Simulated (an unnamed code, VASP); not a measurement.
**Two plane-wave programs on MgSn2N2**

Contents of INCAR:

```
ALGO = Normal
EDIFF = 1E-6
EDIFFG = -0.04
ENCUT = 600
GGA = PE
IBRION = 2
ISIF = 3
ISMEAR = 0
LASPH = T
LCHARG = F
LREAL = F
LWAVE = F
NELM = 60
NSW = 90
PREC = Accurate
SIGMA = 0.1
```

Contents of KPOINTS:

```
k-points
0
Gamma
  6 6 6
```

File POSCAR:

```
MgSn2N2
1.0
    2.6879283600      1.5518761600      3.6917809000
   -2.6879283600      1.5518761600      3.6917809000
    0.0000000000     -3.1037523300      3.6917809000
Mg Sn N
1 2 2
Direct
    0.2305416200      0.2305416200      0.2305416200
    0.0535745200      0.0535745200      0.0535745200
    0.8064610900      0.8064610900      0.8064610900
    0.6680905300      0.6680905300      0.6680905300
    0.5241952200      0.5241952200      0.5241952200
```

Input for the unnamed code:

```yaml
crystal:
  lattice:
    - [2.68792836, 1.55187616, 3.6917809]
    - [-2.68792836, 1.55187616, 3.6917809]
    - [0.0, -3.10375233, 3.6917809]
  atoms:
    - { symbol: Mg, position: [0.23054162, 0.23054162, 0.23054162] }
    - { symbol: Sn, position: [0.05357452, 0.05357452, 0.05357452] }
    - { symbol: Sn, position: [0.80646109, 0.80646109, 0.80646109] }
    - { symbol: "N", position: [0.66809053, 0.66809053, 0.66809053] }
    - { symbol: "N", position: [0.52419522, 0.52419522, 0.52419522] }
basis:
  ecutwfc: 420
kpoints:
  mp_grid: { grid: [6, 6, 6] }
hamiltonian:
  xc: pbe
scf:
  occupations: { method: gaussian, width: 0.1 }
  lower_state_search: "off"
output:
  forces: true
  stress: true
  eigenvalues: true
relax:
  adjacent_minimum: "off"
  f_tol: 0.04
  max_steps: 70
  cell: { stress_tol: 0.4 }
```

Alike in both runs: task relaxation of cell and atoms; functional PBE; k mesh 6 × 6 × 6; occupations gaussian, width 0.1 eV; no spin polarisation.

|  | VASP | unnamed code |
| --- | --- | --- |
| version | VASP 6.6.1 | unnamed code |
| potentials or method | VASP PAW PBE potentials, release 64 (Mg, Sn_d, N) | scalar-relativistic, plane waves, PAW |
| plane-wave cutoff (eV) | 600 | 420 |
| valence electrons in the cell | 40 | 48 |

The unnamed code gave:

- gap on the k mesh at the Fermi level, each at its own relaxed structure (eV): none
- relaxed volume (Å³/atom): 20.92
- relaxed length of the cell vector where the two differ most in proportion (Å): 5.162

Problem. Which values does VASP return?

Solution. gap on the k mesh at the Fermi level, each at its own relaxed structure (eV): none; relaxed volume (Å³/atom): 17.87; relaxed length of the cell vector where the two differ most in proportion (Å): 6.400.

A gap of «none» marks a metal or a gap that the smearing closes. One of these differences is far larger than is usual between the two programs; its cause wasn't traced. VASP's potentials hold 40 valence electrons a cell and the unnamed code's 48, so a difference there can come from the potentials and not from the codes.

Run times:

|  | unnamed code | VASP |
| --- | --- | --- |
| wall time | 162 s | not given |
| run on | 1 thread | 1 core |
| processor | Intel Xeon at 2.7 GHz | Intel Xeon Platinum 8375C (Ice Lake) |
| launch command | `dft run input.yaml --threads 1 --pin off --max-ram 2560MiB --backend cpu --events-out ev --progress --plain --runs-dir out` | `mpirun -np 1 vasp_std > vasp.out` |

Each time is that of a single run on a shared host, so it is rough. The unnamed code's time covers its whole relaxation, of 17 steps. The unnamed code was a development build. These times show the scale of the cost.
